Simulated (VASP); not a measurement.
# LaAl3N2 in VASP: further runs

Runs on LaAl3N2. Level: PBE. Tasks: single point.

Everything below comes from runs of VASP 6.6.1. Logs are shortened: lines on timing, memory, paths and dates and some standing lists are left out, and cuts for length are marked.

## Step 1: The cell of the first run

It takes space group P4/mmm (No. 123, tetragonal). Conventional cell: a = 3.526 Å, b = 3.526 Å, c = 9.792 Å, α = 90.00°, β = 90.00°, γ = 90.00°. Within 3.6 Å of La (site symmetry 4/mmm) lie 8 N at 2.58 Å and 2 Al at 3.48 Å and 4 La at 3.53 Å. Al (site symmetry 4mm) has 9 Al at 2.83 to 3.53 Å and 1 La at 3.48 Å and 4 N at 3.77 Å within 3.8 Å. Within 3.8 Å of Al (site symmetry 4/mmm) lie 12 Al at 2.87 to 3.53 Å. N (site symmetry 4mm) has 1 N at 1.31 Å within 1.8 Å.

The cell was generated, and may not be a known phase.

## Step 2: Single point, PBE

INCAR

```
SYSTEM = LaAl3N2
PREC = Accurate
ENCUT = 600
EDIFF = 1E-6
ISMEAR = 0
SIGMA = 0.2
LREAL = .False.
LASPH = .True.
NELM = 200
ALGO = Normal
ISIF = 2
LWAVE = .False.
LCHARG = .True.
GGA = PE
LELF = .True.
LVHAR = .True.
NBANDS = 24
GGA_COMPAT = .False.
LMAXMIX = 6
```

KPOINTS

```
Automatic mesh
0
Gamma
  5 5 2
  0 0 0
```

POSCAR

```
LaAl3N2
1.0
    3.5264232148      0.0000000000      0.0000000000
    0.0000000000      3.5264232148      0.0000000000
    0.0000000000      0.0000000000      9.7917935117
La Al N
1 3 2
Direct
    0.5000000000      0.5000000000      0.0000000000
    0.5000000000      0.5000000000      0.3554246879
    0.5000000000      0.5000000000      0.6445753121
    0.0000000000      0.0000000000      0.5000000000
    0.0000000000      0.0000000000      0.9328694047
    0.0000000000      0.0000000000      0.0671305953
```

Potentials or basis: VASP PAW PBE potentials, release 64 (La, Al, N).

Command:

```console
cat potpaw_PBE.64/La/POTCAR potpaw_PBE.64/Al/POTCAR potpaw_PBE.64/N/POTCAR > POTCAR
mpirun -np 1 vasp_std > vasp.out
```

OUTCAR:

```text
SYSTEM = LaAl3N2
   PREC = Accurate
   ENCUT = 600
   EDIFF = 1E-6
   ISMEAR = 0
   LREAL = .False.
   LASPH = .True.
   NELM = 200
   ISIF = 2
   GGA = PE

 ion  position               nearest neighbor table
   1  0.500  0.500  0.000-   5 2.58   6 2.58   5 2.58   6 2.58   5 2.58   6 2.58   5 2.58   6 2.58
                             2 3.48   3 3.48
   2  0.500  0.500  0.355-   3 2.83   4 2.87   4 2.87   4 2.87   4 2.87   1 3.48
   3  0.500  0.500  0.645-   2 2.83   4 2.87   4 2.87   4 2.87   4 2.87   1 3.48
   4  0.000  0.000  0.500-   2 2.87   3 2.87   2 2.87   3 2.87   2 2.87   3 2.87   2 2.87   3 2.87

   5  0.000  0.000  0.933-   6 1.31   1 2.58   1 2.58   1 2.58   1 2.58
   6  0.000  0.000  0.067-   5 1.31   1 2.58   1 2.58   1 2.58   1 2.58

  LATTYP: Found a simple tetragonal cell.
 ALAT       =     3.5264232148
 C/A-ratio  =     2.7766926756

  Lattice vectors:

 A1 = (   3.5264232148,   0.0000000000,   0.0000000000)
 A2 = (   0.0000000000,   3.5264232148,   0.0000000000)
 A3 = (   0.0000000000,   0.0000000000,   9.7917935117)

Analysis of symmetry for initial positions (statically):
=====================================================================
 Subroutine PRICEL returns:
 Original cell was already a primitive cell.

 Routine SETGRP: Setting up the symmetry group for a
 simple tetragonal supercell.

 Subroutine GETGRP returns: Found 16 space group operations
 (whereof 16 operations were pure point group operations)
 out of a pool of 16 trial point group operations.

The static configuration has the point symmetry D_4h.

Analysis of symmetry for dynamics (positions and initial velocities):
=====================================================================
 Subroutine PRICEL returns:
 Original cell was already a primitive cell.

 Routine SETGRP: Setting up the symmetry group for a
 simple tetragonal supercell.

 Subroutine GETGRP returns: Found 16 space group operations
 (whereof 16 operations were pure point group operations)
 out of a pool of 16 trial point group operations.

The dynamic configuration has the point symmetry D_4h.

 Subroutine INISYM returns: Found 16 space group operations
 (whereof 16 operations are pure point group operations),
 and found     1 'primitive' translations

----------------------------------------------------------------------------------------

                                     Primitive cell

  volume of cell :     121.7674

  direct lattice vectors                    reciprocal lattice vectors
     3.526423215  0.000000000  0.000000000     0.283573451  0.000000000  0.000000000
     0.000000000  3.526423215  0.000000000     0.000000000  0.283573451  0.000000000
     0.000000000  0.000000000  9.791793512     0.000000000  0.000000000  0.102126337

  length of vectors
     3.526423215  3.526423215  9.791793512     0.283573451  0.283573451  0.102126337

  position of ions in fractional coordinates (direct lattice)
     0.500000000  0.500000000  0.000000000
     0.500000000  0.500000000  0.355424688
     0.500000000  0.500000000  0.644575312
     0.000000000  0.000000000  0.500000000
     0.000000000  0.000000000  0.932869405
     0.000000000  0.000000000  0.067130595

  ion indices of the primitive-cell ions
   primitive index   ion index
                 1           1
                 2           2
                 3           3
                 4           4
                 5           5
                 6           6

----------------------------------------------------------------------------------------

 KPOINTS: Automatic mesh

Automatic generation of k-mesh.
 Grid dimensions read from file:
 generate k-points for:    5    5    2

 Generating k-lattice:

  Cartesian coordinates                     Fractional coordinates (reciprocal lattice)
     0.056714690  0.000000000  0.000000000     0.200000000  0.000000000  0.000000000
     0.000000000  0.056714690  0.000000000     0.000000000  0.200000000  0.000000000
     0.000000000  0.000000000  0.051063168     0.000000000  0.000000000  0.500000000

  Length of vectors
     0.056714690  0.056714690  0.051063168

  Shift w.r.t. Gamma in fractional coordinates (k-lattice)
     0.000000000  0.000000000  0.000000000

 Subroutine IBZKPT returns following result:
 ===========================================

 Found     12 irreducible k-points:

 Following reciprocal coordinates:
            Coordinates               Weight
  0.000000  0.000000  0.000000      1.000000
  0.200000  0.000000  0.000000      4.000000
  0.400000  0.000000  0.000000      4.000000
  0.200000  0.200000  0.000000      4.000000
  0.400000  0.200000  0.000000      8.000000
  0.400000  0.400000  0.000000      4.000000
  0.000000  0.000000  0.500000      1.000000
  0.200000  0.000000  0.500000      4.000000
  0.400000  0.000000  0.500000      4.000000
  0.200000  0.200000  0.500000      4.000000
  0.400000  0.200000  0.500000      8.000000
  0.400000  0.400000  0.500000      4.000000
   k-points           NKPTS =     12   k-points in BZ     NKDIM =     12   number of bands    NBANDS=     24
   number of dos      NEDOS =    301   number of ions     NIONS =      6
   total plane-waves  NPLWV =  62720
   dimension x,y,z NGX =    28 NGY =   28 NGZ =   80
   dimension x,y,z NGXF=    56 NGYF=   56 NGZF=  160
   ions per type =               1   3   2
   NGX,Y,Z   is equivalent  to a cutoff of  13.20, 13.20, 13.58 a.u.
   NGXF,Y,Z  is equivalent  to a cutoff of  26.40, 26.40, 27.16 a.u.
 SYSTEM =  LaAl3N2
   PREC   = accura    normal or accurate (medium, high low for compatibility)
   ISTART =      0    job   : 0-new  1-cont  2-samecut
   ICHARG =      2    charge: 1-file 2-atom 10-const
   ISPIN  =      1    spin polarized calculation?
   LNONCOLLINEAR =      F non collinear calculations
   LSORBIT =      F    spin-orbit coupling
   LASPH  =      T    aspherical Exc in radial PAW
   ENCUT  =  600.0 eV  44.10 Ry    6.64 a.u.   7.04  7.04 19.56*2*pi/ulx,y,z
   NELM   =    200;   NELMIN=  2; NELMDL= -5     # of ELM steps
   EDIFF  = 0.1E-05   stopping-criterion for ELM
   LREAL  =      F    real-space projection
   EDIFFG = 0.1E-04   stopping-criterion for IOM
   NSW    =      0    number of steps for IOM
   IBRION =     -1    ionic relax: 0-MD 1-quasi-New 2-CG
   NFREE  =      0    steps in history (QN), initial steepest desc. (CG)
   ISIF   =      2    stress and relaxation
   ISYM   =      2    0-nonsym 1-usesym 2-fastsym
   POTIM  = 0.5000    time-step for ionic-motion
   TEBEG  =    0.0;   TEEND  =   0.0 temperature during run
   PSTRESS=    0.0 pullay stress
   NELECT =      30.0000    total number of electrons
   NUPDOWN=      -1.0000    fix difference up-down
   EMIN   =  10.00;   EMAX   =-10.00  energy-range for DOS
   EFERMI =   0.00;   METHOD = LEGACY
   ISMEAR =     0;   SIGMA  =   0.20  broadening in eV -4-tet -1-fermi 0-gaus
   EFERMI_NEDOS =   21; number of points for ismear=-14 and -15
   IALGO  =     38    algorithm
   IMIX   =      4    mixing-type and parameters
     AMIX     =   0.40;   BMIX     =  1.00
     AMIX_MAG =   1.60;   BMIX_MAG =  1.00
  volume/ion in A,a.u.               =      20.29       136.95
  Fermi-wavevector in a.u.,A,eV,Ry     =   1.026293  1.939413 14.330720  1.053278
  Thomas-Fermi vector in A             =   2.160179
   LORBIT       =      0    0 simple, 1 ext, 2 COOP (PROOUT), +10 PAW based schemes
   GGA     = PE    functional components
   LHFCALC =     F    Hartree Fock is set to
   AEXX    =    0.0000 exact exchange contribution
   IVDW    =     0    specifies the selected vdW correction
   LEPSILON=     F    determine dielectric tensor
   LRPA    =     F    only Hartree local field effects (RPA)
 non-spin polarized calculation
 Gauss-broadening in eV      SIGMA  =   0.20
  energy-cutoff  :      600.00
  volume of cell :      121.77
 maximum number of plane-waves:      4081
   NGX = 15   NGY = 15   NGZ = 39

 number of electron      30.0000002 magnetization

 Free energy of the ion-electron system (eV)
  ---------------------------------------------------
  ext. energy  EPLUGINS =         0.00000000
  ---------------------------------------------------
  free energy    TOTEN  =       -32.45495259 eV

  energy without entropy =      -32.39217131  energy(sigma->0) =      -32.42356195

 E-fermi :   5.3064     XC(G=0):  -9.3047

 val. band max:        5.3014603611   @ k =   0.0000   0.0000   0.5000
 cond. band min:       5.3085663527   @ k =   0.0000   0.0000   0.0000
 fundamental gap:      0.0071059916
 Fermi energy:         5.3063530055

 k-point     1 :       0.0000    0.0000    0.0000
  band No.  band energies     occupation
      1     -26.9365      2.00000
      2     -15.0090      2.00000
      3     -10.7722      2.00000
      4     -10.4156      2.00000
      5     -10.4156      2.00000
      6      -4.0888      2.00000
[... 16 lines left out ...]
     23       8.4459      0.00000
     24       8.6143      0.00000

 k-point     2 :       0.2000    0.0000    0.0000
  band No.  band energies     occupation
      1     -26.8661      2.00000
      2     -15.4306      2.00000
      3     -10.6528      2.00000
      4     -10.2835      2.00000
      5     -10.1329      2.00000
      6      -4.3098      2.00000
[... 16 lines left out ...]
     23       8.5443      0.00000
     24       8.5898      0.00000

 k-point     3 :       0.4000    0.0000    0.0000
  band No.  band energies     occupation
      1     -26.7473      2.00000
      2     -16.0393      2.00000
      3     -10.4417      2.00000
      4     -10.0508      2.00000
      5      -9.7197      2.00000
      6      -4.6911      2.00000
[... 16 lines left out ...]
     23       8.6529      0.00000
     24       8.7699      0.00000
[... 190 lines left out ...]
 k-point    11 :       0.4000    0.2000    0.5000
  band No.  band energies     occupation
      1     -26.6927      2.00000
      2     -15.8470      2.00000
      3     -10.8468      2.00000
      4     -10.3672      2.00000
      5     -10.1140      2.00000
      6      -4.6030      2.00000
[... 16 lines left out ...]
     23       8.3141      0.00000
     24       8.4050      0.00000

 k-point    12 :       0.4000    0.4000    0.5000
  band No.  band energies     occupation
      1     -26.6017      2.00000
      2     -15.4822      2.00000
      3     -11.5651      2.00000
      4     -11.1549      2.00000
      5     -10.2417      2.00000
      6      -4.4522      2.00000
[... 16 lines left out ...]
     23       8.2779      0.00000
     24       8.2846      0.00000

------------------------ aborting loop because EDIFF is reached ----------------------------------------

  FORCE on cell =-STRESS in cart. coord.  units (eV):
  Direction    XX          YY          ZZ          XY          YZ          ZX
  --------------------------------------------------------------------------------------
  -------------------------------------------------------------------------------------
  Total       -0.2223905     -0.2223905      0.0881005      0.0000000      0.0000000     -0.0000000
  in kB       -2.9261439     -2.9261439      1.1591984      0.0000000      0.0000000     -0.0000000
  external PRESSURE =      -1.5643632 kB  Pullay stress =       0.0000000 kB

 VOLUME and BASIS-vectors are now :
 -----------------------------------------------------------------------------
  energy-cutoff  :      600.00
  volume of cell :      121.77
      direct lattice vectors                 reciprocal lattice vectors
     3.526423215  0.000000000  0.000000000     0.283573451  0.000000000  0.000000000
     0.000000000  3.526423215  0.000000000     0.000000000  0.283573451  0.000000000
     0.000000000  0.000000000  9.791793512     0.000000000  0.000000000  0.102126337

 POSITION                                       TOTAL-FORCE (eV/Angst)
 -----------------------------------------------------------------------------------
      1.76321      1.76321      0.00000         0.000000      0.000000      0.000000
      1.76321      1.76321      3.48025         0.000000      0.000000     -0.048544
      1.76321      1.76321      6.31155        -0.000000     -0.000000      0.048544
      0.00000      0.00000      4.89590         0.000000      0.000000      0.000000
      0.00000      0.00000      9.13446        -0.000000     -0.000000     -0.154388
      0.00000      0.00000      0.65733         0.000000      0.000000      0.154388
 -----------------------------------------------------------------------------------
    total drift:                               -0.000000      0.000000     -0.000000

  FREE ENERGIE OF THE ION-ELECTRON SYSTEM (eV)
  ---------------------------------------------------
  free  energy   TOTEN  =       -32.4549525894 eV

  energy  without entropy=      -32.3921713108  energy(sigma->0) =      -32.42356195
```

Wall time 63 s (1 thread of Intel Xeon 8481C, shared host); peak memory 0.27 GiB.

What came out:

- Free energy: -32.4550 eV
- Pressure: -0.2 GPa
- Largest force: 0.154 eV/Å
- Band gap on the k mesh: zero (bands 15 and 16 overlap by 0.87 eV)

Forces on the atoms (eV/Å):
```
La   0.000  0.000  0.000
Al   0.000  0.000 -0.049
Al   0.000  0.000  0.049
Al   0.000  0.000  0.000
N    0.000  0.000 -0.154
N    0.000  0.000  0.154
```

Caveat: spin-orbit coupling is left out, which moves the levels of the heavy elements.

## Step 3: Single point, PBE

This run uses another cell than the first one, of 16.28 Å³/atom.

INCAR

```
SYSTEM = LaAl3N2
ALGO = Normal
EDIFF = 1E-6
ENCUT = 600
GGA = PE
GGA_COMPAT = .FALSE.
ISIF = 2
ISMEAR = 0
LASPH = .TRUE.
LCHARG = .TRUE.
LELF = .TRUE.
LMAXMIX = 6
LREAL = .FALSE.
LVHAR = .TRUE.
LWAVE = .FALSE.
NBANDS = 24
NELM = 200
PREC = Accurate
SIGMA = 0.2
```

KPOINTS

```
k-points
0
G
  4 4 4
  0 0 0
```

POSCAR

```
LaAl3N2
1.0
    5.0332778129      0.0000000000      0.0000000000
    0.0000000000      5.0332778129      0.0000000000
    0.0000000000      0.0000000000      3.8552610481
La Al N
1 3 2
Direct
    0.0000000000      0.0000000000      0.0147015823
    0.5000000000      0.5000000000      0.9870654607
    0.0000000000      0.5000000000      0.5142104524
    0.5000000000      0.0000000000      0.5142104524
    0.0000000000      0.5000000000      0.0148328061
    0.5000000000      0.0000000000      0.0148328061
```

Potentials or basis: VASP PAW PBE potentials, release 64 (La, Al, N).

Command:

```console
cat potpaw_PBE.64/La/POTCAR potpaw_PBE.64/Al/POTCAR potpaw_PBE.64/N/POTCAR > POTCAR
mpirun -np 1 vasp_std > vasp.out
```

Wall time 64 s (1 thread of Intel Xeon 8481C, shared host); peak memory 0.25 GiB.

The run converged. Its results:

* Free energy: -34.5634 eV
* Pressure: 0.1 GPa
* Largest force: 0.023 eV/Å
* Band gap on the k mesh: zero (bands 15 and 16 overlap by 1.75 eV)

Forces in eV/Å, atoms in the order of the input:
```
La   0.000  0.000 -0.006
Al   0.000  0.000  0.023
Al   0.000  0.000 -0.009
Al   0.000  0.000 -0.009
N    0.000  0.000  0.000
N    0.000  0.000  0.000
```

Stress tensor (GPa, compression positive):
```
 0.26  0.00  0.00
 0.00  0.26  0.00
 0.00  0.00 -0.25
```

Levels at points of the mesh, in eV from the Fermi level:
```
           k point  band 11  band 12  band 13  band 14  band 15  band 16  band 17  band 18  band 19  band 20
(0.00, 0.00, 0.00)    -4.56    -1.99    -1.82    -1.82     1.02     1.38     1.54     1.54     2.86     2.86
(0.50, 0.00, 0.00)    -4.53    -2.59    -1.90    -1.67     0.78     1.59     1.73     2.50     3.13     3.20
(0.50, 0.50, 0.00)    -4.08    -2.83    -1.74    -1.74    -1.38     0.09     2.33     2.66     2.66     3.56
(0.00, 0.00, 0.50)    -2.25    -1.92    -1.92    -1.56    -1.56    -0.74     2.19     2.60     2.81     2.81
(0.50, 0.00, 0.50)    -3.86    -1.88    -1.59    -1.25     0.37     0.39     0.72     2.06     3.18     3.58
(0.50, 0.50, 0.50)    -3.77    -3.35    -2.59     0.11     0.94     0.94     2.20     2.61     2.61     2.80
```

Caveat: the k points lie up to 0.41 Å⁻¹ apart, too coarse for converged energies and pressures of a metal; spin-orbit coupling is left out, which moves the levels of the heavy elements.

The gap in the log of VASP goes by the Fermi energy; the results here count the filled bands.